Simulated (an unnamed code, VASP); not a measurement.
Two plane-wave programs on SnSe

Contents of INCAR:

```
SYSTEM = SnSe
PREC     = Accurate       ! precision mode
ENCUT    = 600            ! plane-wave cutoff, eV
EDIFF    = 1E-7           ! SCF threshold, eV
ISMEAR   = -1             ! smearing method
SIGMA    = 0.08           ! smearing width, eV
LREAL    = .False.        ! projectors in reciprocal space
LASPH    = .True.         ! aspherical terms in the spheres
NELM     = 100            ! most SCF steps
ALGO     = Normal         ! electronic algorithm
ISIF     = 3              ! what is computed and relaxed
LWAVE    = .False.        ! write WAVECAR
LCHARG   = .False.        ! write CHGCAR
GGA      = PE             ! functional
IBRION   = 2              ! ionic algorithm
NSW      = 100            ! ionic steps
EDIFFG   = -0.005         ! ionic threshold
```

File KPOINTS:

```
regular mesh
0
Gamma
  11 11 6
  0 0 0
```

The input POSCAR:

```
SnSe
1.0
    4.3246508599      0.0000000000      0.0000000000
   -2.1623254299      3.7452575071      0.0000000000
    0.0000000000      0.0000000000      7.0491809016
Sn Se
2 2
Direct
    0.3333333333      0.6666666667      0.0000000000
    0.6666666667      0.3333333333      0.5000000000
    0.3333333333      0.6666666667      0.3760000000
    0.6666666667      0.3333333333      0.8760000000
```

Input for the unnamed code:

```yaml
crystal:
  lattice:
    - [4.3246508599, 0.0, 0.0]
    - [-2.1623254299, 3.7452575071, 0.0]
    - [0.0, 0.0, 7.0491809016]
  atoms:
    - { symbol: Sn, position: [0.3333333333, 0.6666666667, 0.0] }
    - { symbol: Sn, position: [0.6666666667, 0.3333333333, 0.5] }
    - { symbol: Se, position: [0.3333333333, 0.6666666667, 0.376] }
    - { symbol: Se, position: [0.6666666667, 0.3333333333, 0.876] }
kpoints:
  mp_grid: { grid: [11, 11, 6] }
scf:
  occupations: { method: fermi_dirac, width: 0.08 }
hamiltonian:
  xc: pbe
  pseudopotentials: { kind: paw }
output:
  forces: true
  stress: true
relax:
  f_tol: 0.005
  max_steps: 80
  cell: {}
```

Alike in both runs: task relaxation of cell and atoms; functional PBE; k mesh 11 × 11 × 6; occupations fermi-dirac, width 0.08 eV; no spin polarisation.

|  | VASP | unnamed code |
| --- | --- | --- |
| version | VASP 6.6.1 | unnamed code |
| potentials or method | VASP PAW PBE potentials, release 64 (Sn_d, Se) | PAW with the unnamed code's default frozen-core files, scalar-relativistic |
| plane-wave cutoff (eV) | 600 | 420 |
| valence electrons in the cell | 40 | 60 |

|  | VASP | unnamed code | unnamed code less VASP |
| --- | --- | --- | --- |
| relaxed volume (Å³/atom) | 34.86 | 34.85 | -0.006 |
| relaxed cell length with the largest relative difference (Å) | 5.111 | 5.110 | -0.0006 |

VASP's potentials hold 40 valence electrons a cell and the unnamed code's 60, so a difference there can come from the potentials and not from the codes.

Noted on VASP's run: the volume moved by over 15 %.
